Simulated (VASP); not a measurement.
Here is a VASP 6.6.1 calculation.

INCAR

```
SYSTEM = Ta2N
  PREC = Accurate
  ENCUT = 600
  EDIFF = 1E-6
  ISMEAR = 0
  SIGMA = 0.025
  LREAL = .FALSE.
  LASPH = .TRUE.
  NELM = 200
  ALGO = Normal
  ISIF = 2
  LWAVE = .FALSE.
  LCHARG = .TRUE.
  LNONCOLLINEAR = .TRUE.
  MAGMOM = 0.354 0.354 0 -0.354 -0.354 0 0 0 0
  LORBIT = 11
  LMAXMIX = 4
  GGA = LIBXC
  LIBXC1 = GGA_X_B88
  LIBXC2 = GGA_C_PBE
  LVHAR = .TRUE.
  NBANDS = 40
  GGA_COMPAT = .FALSE.
  KPAR = 4
```

The input KPOINTS:

```
Automatic mesh
0
G
  8 8 4
  0 0 0
```

Contents of POSCAR:

```
Ta2N
1.0
    3.1128615060      0.0000000000      0.0000000000
   -1.5564307530      2.6958171426      0.0000000000
    0.0000000000      0.0000000000      4.8698410000
Ta N
2 1
Direct
    0.3334960000      0.6529130000      0.2588960000
    0.6543740000      0.3198920000      0.7421560000
    0.0139840000      0.0074170000      0.0059710000
```

Potentials or basis: VASP PAW PBE potentials, release 64 (Ta_pv, N).

Command:

```bash
$ cat potpaw_PBE.64/Ta_pv/POTCAR potpaw_PBE.64/N/POTCAR > POTCAR
$ mpirun -np 4 vasp_ncl > vasp.out
```

(1) Estimate the band gap on the k mesh.

(2) What does it give for the pressure?

Results:

(1) zero (bands 27 and 28 overlap by 2.90 eV).

(2) -1.5 GPa.

Caveat: the cell differs from its parent crystal (atoms moved at random); the PAW data sets were made with another functional, which shifts forces and pressure a little; spin-orbit coupling is left out, which moves the levels of the heavy elements.

Cost: the VASP run behind this (3 atoms in its input) took 4.9 min of wall time on 4 MPI ranks of Intel Xeon Platinum 8124M (Skylake/Cascade Lake). The host was shared, so the time is rough.
